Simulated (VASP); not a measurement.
# Ba2Tl5V3O12 (P-3m1) in VASP: single point with PBE

Aim: the single point of Ba2Tl5V3O12 with PBE.

Program: VASP 6.6.1. These are calculated values, not measurements. Logs are shortened: lines on timing, memory, paths and dates and some standing lists are left out, and cuts for length are marked.

**1. The cell of the first run**

It takes space group P-3m1 (No. 164, trigonal). Conventional cell: a = 8.154 Å, b = 8.154 Å, c = 6.921 Å, α = 90.00°, β = 90.00°, γ = 120.00°. Ba (site symmetry 3m) has 6 O at 2.80 Å and 2 Ba at 3.26 to 3.66 Å within 3.7 Å. V (site symmetry 2/m) has 4 O at 1.82 Å within 2.4 Å. Within 3.3 Å of Tl (site symmetry 2/m) lie 4 O at 2.53 Å and 2 Tl at 3.03 Å. Within 3.6 Å of Tl (site symmetry 3m) lie 6 O at 2.73 Å and 3 V at 2.82 Å and 3 Tl at 3.03 Å. Within 2.4 Å of O (site symmetry 1) lie 1 V at 1.82 Å.

**2. Single point, PBE**

File INCAR:

```
ALGO     = Normal         # electronic algorithm
EDIFF    = 1E-6           # SCF threshold, eV
ENCUT    = 600            # plane-wave cutoff, eV
GGA      = PE             # functional
GGA_COMPAT= False        
ISIF     = 2              # what is computed and relaxed
ISMEAR   = 0              # smearing method
LASPH    = True           # aspherical terms in the spheres
LCHARG   = False          # write CHGCAR
LREAL    = False          # projectors in reciprocal space
LWAVE    = False          # write WAVECAR
NBANDS   = 115            # bands
NELM     = 120            # most SCF steps
PREC     = Accurate       # precision mode
SIGMA    = 0.2            # smearing width, eV
```

File KPOINTS:

```
k-points
0
Gamma
  4 3 3
```

File POSCAR:

```
Ba2Tl5V3O12
1.0
    0.0000000000      0.0000000000      6.9212780000
    8.1542137957      0.0000000000      0.0000000000
   -4.0771068978      7.0617562949      0.0000000000
Ba V Tl O
2 3 5 12
Direct
    0.2355200000      0.0000000000      0.0000000000
    0.7644800000      0.0000000000      0.0000000000
    0.0000000000      0.5000000000      0.0000000000
    0.0000000000      0.0000000000      0.5000000000
    0.0000000000      0.5000000000      0.5000000000
    0.5000000000      0.5000000000      0.0000000000
    0.5000000000      0.0000000000      0.5000000000
    0.5000000000      0.5000000000      0.5000000000
    0.2248920000      0.3333333333      0.6666666667
    0.7751080000      0.6666666667      0.3333333333
    0.8144420000      0.3388990000      0.3433360000
    0.8144420000      0.6566640000      0.9955630000
    0.8144420000      0.0044370000      0.6611010000
    0.1855580000      0.3433360000      0.3388990000
    0.1855580000      0.9955630000      0.6566640000
    0.1855580000      0.6611010000      0.0044370000
    0.1855580000      0.6611010000      0.6566640000
    0.1855580000      0.3433360000      0.0044370000
    0.1855580000      0.9955630000      0.3388990000
    0.8144420000      0.6566640000      0.6611010000
    0.8144420000      0.0044370000      0.3433360000
    0.8144420000      0.3388990000      0.9955630000
```

Potentials or basis: VASP PAW PBE potentials, release 64 (Ba_sv, V_sv, Tl_d, O).

Run with:

```
> cat potpaw_PBE.64/Ba_sv/POTCAR potpaw_PBE.64/V_sv/POTCAR potpaw_PBE.64/Tl_d/POTCAR potpaw_PBE.64/O/POTCAR > POTCAR
> mpirun -np 1 vasp_std > vasp.out
```

OUTCAR:

```text
EDIFF = 1E-6
   ENCUT = 600
   GGA = PE
   ISIF = 2
   ISMEAR = 0
   LASPH = True
   LREAL = False
   NELM = 120
   PREC = Accurate

 ion  position               nearest neighbor table
   1  0.236  0.000  0.000-  15 2.80  19 2.80  17 2.80  14 2.80  16 2.80  18 2.80   2 3.26   2 3.66

   2  0.764  0.000  0.000-  21 2.80  13 2.80  11 2.80  20 2.80  22 2.80  12 2.80   1 3.26   1 3.66

   3  0.000  0.500  0.000-  12 1.82  18 1.82  16 1.82  22 1.82   9 2.82  10 2.82   6 3.46   6 3.46
[... 13 lines left out ...]
  10  0.775  0.667  0.333-  12 2.73  21 2.73  22 2.73  13 2.73  20 2.73  11 2.73   3 2.82   4 2.82
                             5 2.82   6 3.03   7 3.03   8 3.03
  11  0.814  0.339  0.343-   5 1.82   8 2.53  10 2.73   2 2.80
  12  0.814  0.657  0.996-   3 1.82   6 2.53  10 2.73   2 2.80
  13  0.814  0.004  0.661-   4 1.82   7 2.53  10 2.73   2 2.80
  14  0.186  0.343  0.339-   5 1.82   8 2.53   9 2.73   1 2.80
  15  0.186  0.996  0.657-   4 1.82   7 2.53   9 2.73   1 2.80
  16  0.186  0.661  0.004-   3 1.82   6 2.53   9 2.73   1 2.80
  17  0.186  0.661  0.657-   5 1.82   8 2.53   9 2.73   1 2.80
  18  0.186  0.343  0.004-   3 1.82   6 2.53   9 2.73   1 2.80
  19  0.186  0.996  0.339-   4 1.82   7 2.53   9 2.73   1 2.80
  20  0.814  0.657  0.661-   5 1.82   8 2.53  10 2.73   2 2.80
  21  0.814  0.004  0.343-   4 1.82   7 2.53  10 2.73   2 2.80
  22  0.814  0.339  0.996-   3 1.82   6 2.53  10 2.73   2 2.80

  LATTYP: Found a hexagonal cell.
 ALAT       =     8.1542137957
 C/A-ratio  =     0.8487977104

  Lattice vectors:

 A1 = (   8.1542137957,   0.0000000000,   0.0000000000)
 A2 = (  -4.0771068978,   7.0617562949,   0.0000000000)
 A3 = (   0.0000000000,   0.0000000000,   6.9212780000)

Analysis of symmetry for initial positions (statically):
=====================================================================
 Subroutine PRICEL returns:
 Original cell was already a primitive cell.

 Routine SETGRP: Setting up the symmetry group for a
 hexagonal supercell.

 Subroutine GETGRP returns: Found 12 space group operations
 (whereof 12 operations were pure point group operations)
 out of a pool of 24 trial point group operations.

The static configuration has the point symmetry D_3d.

Analysis of symmetry for dynamics (positions and initial velocities):
=====================================================================
 Subroutine PRICEL returns:
 Original cell was already a primitive cell.

 Routine SETGRP: Setting up the symmetry group for a
 hexagonal supercell.

 Subroutine GETGRP returns: Found 12 space group operations
 (whereof 12 operations were pure point group operations)
 out of a pool of 24 trial point group operations.

The dynamic configuration has the point symmetry D_3d.

 Subroutine INISYM returns: Found 12 space group operations
 (whereof 12 operations are pure point group operations),
 and found     1 'primitive' translations

----------------------------------------------------------------------------------------

                                     Primitive cell

  volume of cell :     398.5484

  direct lattice vectors                    reciprocal lattice vectors
     0.000000000  0.000000000  6.921278000     0.000000000  0.000000000  0.144481987
     8.154213796  0.000000000  0.000000000     0.122635980  0.070803916  0.000000000
    -4.077106898  7.061756295  0.000000000     0.000000000  0.141607832  0.000000000

  length of vectors
     6.921278000  8.154213796  8.154213796     0.144481987  0.141607832  0.141607832

  position of ions in fractional coordinates (direct lattice)
     0.235520000  0.000000000  0.000000000
     0.764480000  0.000000000  0.000000000
     0.000000000  0.500000000  0.000000000
     0.000000000  0.000000000  0.500000000
     0.000000000  0.500000000  0.500000000
     0.500000000  0.500000000  0.000000000
[... 14 lines left out ...]
     0.814442000  0.004437000  0.343336000
     0.814442000  0.338899000  0.995563000

  ion indices of the primitive-cell ions
   primitive index   ion index
                 1           1
                 2           2
                 3           3
                 4           4
                 5           5
                 6           6
[... 14 lines left out ...]
                21          21
                22          22

----------------------------------------------------------------------------------------

 KPOINTS: k-points

Automatic generation of k-mesh.
 Grid dimensions read from file:
 generate k-points for:    4    3    3

 Generating k-lattice:

  Cartesian coordinates                     Fractional coordinates (reciprocal lattice)
     0.000000000  0.000000000  0.036120497     0.250000000  0.000000000  0.000000000
     0.040878660  0.023601305  0.000000000     0.000000000  0.333333333  0.000000000
     0.000000000  0.047202611  0.000000000     0.000000000  0.000000000  0.333333333

  Length of vectors
     0.036120497  0.047202611  0.047202611

  Shift w.r.t. Gamma in fractional coordinates (k-lattice)
     0.000000000  0.000000000  0.000000000

 Subroutine IBZKPT returns following result:
 ===========================================

 Found     10 irreducible k-points:

 Following reciprocal coordinates:
            Coordinates               Weight
  0.000000  0.000000  0.000000      1.000000
  0.250000  0.000000  0.000000      2.000000
  0.500000  0.000000  0.000000      1.000000
  0.000000  0.333333 -0.000000      6.000000
  0.250000  0.333333 -0.000000      6.000000
  0.250000  0.000000  0.333333      6.000000
  0.500000  0.333333 -0.000000      6.000000
  0.000000  0.333333  0.333333      2.000000
  0.250000  0.333333  0.333333      4.000000
  0.500000  0.333333  0.333333      2.000000
   k-points           NKPTS =     10   k-points in BZ     NKDIM =     10   number of bands    NBANDS=    115
   number of dos      NEDOS =    301   number of ions     NIONS =     22
   total plane-waves  NPLWV = 274400
   dimension x,y,z NGX =    56 NGY =   70 NGZ =   70
   dimension x,y,z NGXF=   112 NGYF=  140 NGZF=  140
   ions per type =               2   3   5  12
   NGX,Y,Z   is equivalent  to a cutoff of  13.45, 14.27, 14.27 a.u.
   NGXF,Y,Z  is equivalent  to a cutoff of  26.90, 28.54, 28.54 a.u.
 SYSTEM =  unknown system
   PREC   = accura    normal or accurate (medium, high low for compatibility)
   ISTART =      0    job   : 0-new  1-cont  2-samecut
   ICHARG =      2    charge: 1-file 2-atom 10-const
   ISPIN  =      1    spin polarized calculation?
   LNONCOLLINEAR =      F non collinear calculations
   LSORBIT =      F    spin-orbit coupling
   LASPH  =      T    aspherical Exc in radial PAW
   ENCUT  =  600.0 eV  44.10 Ry    6.64 a.u.  13.82 16.29 16.29*2*pi/ulx,y,z
   NELM   =    120;   NELMIN=  2; NELMDL= -5     # of ELM steps
   EDIFF  = 0.1E-05   stopping-criterion for ELM
   LREAL  =      F    real-space projection
   EDIFFG = 0.1E-04   stopping-criterion for IOM
   NSW    =      0    number of steps for IOM
   IBRION =     -1    ionic relax: 0-MD 1-quasi-New 2-CG
   NFREE  =      0    steps in history (QN), initial steepest desc. (CG)
   ISIF   =      2    stress and relaxation
   ISYM   =      2    0-nonsym 1-usesym 2-fastsym
   POTIM  = 0.5000    time-step for ionic-motion
   TEBEG  =    0.0;   TEEND  =   0.0 temperature during run
   PSTRESS=    0.0 pullay stress
   NELECT =     196.0000    total number of electrons
   NUPDOWN=      -1.0000    fix difference up-down
   EMIN   =  10.00;   EMAX   =-10.00  energy-range for DOS
   EFERMI =   0.00;   METHOD = LEGACY
   ISMEAR =     0;   SIGMA  =   0.20  broadening in eV -4-tet -1-fermi 0-gaus
   EFERMI_NEDOS =   21; number of points for ismear=-14 and -15
   IALGO  =     38    algorithm
   IMIX   =      4    mixing-type and parameters
     AMIX     =   0.40;   BMIX     =  1.00
     AMIX_MAG =   1.60;   BMIX_MAG =  1.00
  volume/ion in A,a.u.               =      18.12       122.25
  Fermi-wavevector in a.u.,A,eV,Ry     =   1.292210  2.441923 22.719105  1.669807
  Thomas-Fermi vector in A             =   2.423932
   LORBIT       =      0    0 simple, 1 ext, 2 COOP (PROOUT), +10 PAW based schemes
   GGA     = PE    functional components
   LHFCALC =     F    Hartree Fock is set to
   AEXX    =    0.0000 exact exchange contribution
   IVDW    =     0    specifies the selected vdW correction
   LEPSILON=     F    determine dielectric tensor
   LRPA    =     F    only Hartree local field effects (RPA)
 non-spin polarized calculation
 Gauss-broadening in eV      SIGMA  =   0.20
  energy-cutoff  :      600.00
  volume of cell :      398.55
 maximum number of plane-waves:     13332
 NGX is ok and might be reduce to    56
   NGX = 27   NGY = 33   NGZ = 33

 number of electron     195.9999980 magnetization

 Free energy of the ion-electron system (eV)
  ---------------------------------------------------
  ext. energy  EPLUGINS =         0.00000000
  ---------------------------------------------------
  free energy    TOTEN  =      -127.78908784 eV

  energy without entropy =     -127.67690919  energy(sigma->0) =     -127.73299851

 E-fermi :   3.4184     XC(G=0):  -9.6574

 val. band max:        3.3976922949   @ k =   0.5000   0.3333  -0.0000
 cond. band min:       3.5590645004   @ k =   0.0000   0.0000   0.0000
 fundamental gap:      0.1613722055
 Fermi energy:         3.4183867521

 k-point     1 :       0.0000    0.0000    0.0000
  band No.  band energies     occupation
      1     -61.3375      2.00000
      2     -61.3373      2.00000
      3     -61.3373      2.00000
      4     -35.2728      2.00000
      5     -35.2690      2.00000
      6     -35.2690      2.00000
[... 1119 lines left out ...]
    109       5.5918      0.00000
    110       5.7775      0.00000
 [bands above 110 left out]

------------------------ aborting loop because EDIFF is reached ----------------------------------------

  FORCE on cell =-STRESS in cart. coord.  units (eV):
  Direction    XX          YY          ZZ          XY          YZ          ZX
  --------------------------------------------------------------------------------------
  -------------------------------------------------------------------------------------
  Total        1.0412096      1.0412096      3.0521615      0.0000000      0.0000000     -0.0000000
  in kB        4.1856956      4.1856956     12.2697858      0.0000000      0.0000000     -0.0000000
  external PRESSURE =       6.8803923 kB  Pullay stress =       0.0000000 kB

 VOLUME and BASIS-vectors are now :
 -----------------------------------------------------------------------------
  energy-cutoff  :      600.00
  volume of cell :      398.55
      direct lattice vectors                 reciprocal lattice vectors
     0.000000000  0.000000000  6.921278000     0.000000000  0.000000000  0.144481987
     8.154213796  0.000000000  0.000000000     0.122635980  0.070803916  0.000000000
    -4.077106898  7.061756295  0.000000000     0.000000000  0.141607832  0.000000000

 POSITION                                       TOTAL-FORCE (eV/Angst)
 -----------------------------------------------------------------------------------
      0.00000      0.00000      1.63010         0.000000     -0.000000      0.110253
      0.00000      0.00000      5.29118         0.000000     -0.000000     -0.110253
      4.07711      0.00000      0.00000         0.000000     -0.000000     -0.000000
     -2.03855      3.53088      0.00000         0.000000     -0.000000     -0.000000
      2.03855      3.53088      0.00000         0.000000     -0.000000     -0.000000
      4.07711      0.00000      3.46064         0.000000     -0.000000     -0.000000
[... 14 lines left out ...]
     -1.36364      2.42456      5.63698        -0.029998     -0.007160     -0.014011
     -1.29556      7.03042      5.63698         0.008798      0.029560     -0.014011
 -----------------------------------------------------------------------------------
    total drift:                               -0.000000      0.000000      0.000000

  FREE ENERGIE OF THE ION-ELECTRON SYSTEM (eV)
  ---------------------------------------------------
  free  energy   TOTEN  =      -127.7890878370 eV

  energy  without entropy=     -127.6769091891  energy(sigma->0) =     -127.73299851
```

Wall time 32 min (1 thread of Oxide Virtual Turin-like, shared host); peak memory 0.81 GiB.

What came out:

```yaml
Free_energy: -127.7891 eV
Pressure: 0.7 GPa
Largest_force: 0.110 eV/Å
Band_gap_on_the_k_mesh: zero (bands 98 and 99 overlap by 0.97 eV)
```

Forces in eV/Å, atoms in the order of the input:
```
Ba   0.000  0.000  0.110
Ba   0.000  0.000 -0.110
V    0.000  0.000  0.000
V    0.000  0.000  0.000
V    0.000  0.000  0.000
Tl   0.000  0.000  0.000
Tl   0.000  0.000  0.000
Tl   0.000  0.000  0.000
Tl   0.000  0.000 -0.016
Tl   0.000  0.000  0.016
O    0.030 -0.007 -0.014
O   -0.009  0.030 -0.014
O   -0.021 -0.022 -0.014
O   -0.021  0.022  0.014
O    0.030  0.007  0.014
O   -0.009 -0.030  0.014
O   -0.030  0.007  0.014
O    0.009 -0.030  0.014
O    0.021  0.022  0.014
O    0.021 -0.022 -0.014
O   -0.030 -0.007 -0.014
O    0.009  0.030 -0.014
```

Caveat: spin-orbit coupling is left out, which moves the levels of the heavy elements; the run has no spin polarisation; semilocal functionals often make such compounds metallic where correlation or magnetic order opens a gap, which also shifts bond lengths.

The gap in the log of VASP goes by the Fermi energy; the results here count the filled bands.